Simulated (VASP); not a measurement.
Here is a VASP 6.6.1 calculation.

File INCAR:

```
SYSTEM = FeSi16
PREC     = Accurate       ! precision mode
ENCUT    = 520            ! plane-wave cutoff, eV
EDIFF    = 1E-6           ! SCF threshold, eV
ISMEAR   = -1             ! smearing method
SIGMA    = 0.05           ! smearing width, eV
LREAL    = Auto         
LASPH    = .TRUE.         ! aspherical terms in the spheres
NELM     = 150            ! most SCF steps
ALGO     = Normal         ! electronic algorithm
ISIF     = 2              ! what is computed and relaxed
LWAVE    = .FALSE.        ! write WAVECAR
LCHARG   = .FALSE.        ! write CHGCAR
ISPIN    = 2              ! spin polarisation
MAGMOM   = 0 0 0 0 0 0 0 0 0 0 0 0 0 0 0 0 2.5 ! initial moments
LORBIT   = 11             ! projections on sites
LMAXMIX  = 4              ! l up to which the mixer works
GGA      = PE             ! functional
IBRION   = 2              ! ionic algorithm
NSW      = 45             ! ionic steps
EDIFFG   = -0.08          ! ionic threshold
KPAR     = 2
```

File KPOINTS:

```
regular mesh
0
G
  2 2 2
  0 0 0
```

POSCAR

```
FeSi16
1.0
    0.0000000000      5.4300000000      5.4300000000
    5.4300000000      0.0000000000      5.4300000000
    5.4300000000      5.4300000000      0.0000000000
Si Fe
16 1
Direct
    0.0000000000      0.0000000000      0.0000000000
    0.1250000000      0.1250000000      0.1250000000
    0.0000000000      0.0000000000      0.5000000000
    0.1250000000      0.1250000000      0.6250000000
    0.0000000000      0.5000000000      0.0000000000
    0.1250000000      0.6250000000      0.1250000000
    0.0000000000      0.5000000000      0.5000000000
    0.1250000000      0.6250000000      0.6250000000
    0.5000000000      0.0000000000      0.0000000000
    0.6250000000      0.1250000000      0.1250000000
    0.5000000000      0.0000000000      0.5000000000
    0.6250000000      0.1250000000      0.6250000000
    0.5000000000      0.5000000000      0.0000000000
    0.6250000000      0.6250000000      0.1250000000
    0.5000000000      0.5000000000      0.5000000000
    0.6250000000      0.6250000000      0.6250000000
    0.3765558000      0.8771383000      0.8779525000
```

Potentials or basis: VASP PAW PBE potentials, release 64 (Si, Fe).

Command:

```sh
$ cat potpaw_PBE.64/Si/POTCAR potpaw_PBE.64/Fe/POTCAR > POTCAR
$ mpirun -np 4 vasp_std > vasp.out
```

Q: Estimate the energy gained by relaxing.

A: 2.0 meV/atom.

Q: Estimate the net moment.

A: 2.21 μB per cell.

Q: Predict the site moments.

A: Si +0.03, +0.00, +0.01, -0.00, +0.04 (each value once); Fe +1.76 μB.

Step by step:
```
step  energy change (eV)  largest force (eV/Å)  pressure (GPa)
   1              0.0000                0.6408            2.66
   2             -0.0323                0.0997            2.47
   3             -0.0324                0.1062            2.47
   4             -0.0336                0.0829            2.47
   5             -0.0337                0.0822            2.46
   6             -0.0342                0.0424            2.48
```

Caveat: the k points lie up to 0.50 Å⁻¹ apart; the relaxation stopped at a loose force limit of 0.08 eV/Å, so its end isn't a converged minimum.

The PBE relaxation behind this (17 atoms in its input) took 17 min of wall time on 4 MPI ranks of AMD EPYC 7R13 (Zen 3). The host was shared with other jobs, which can slow a run.
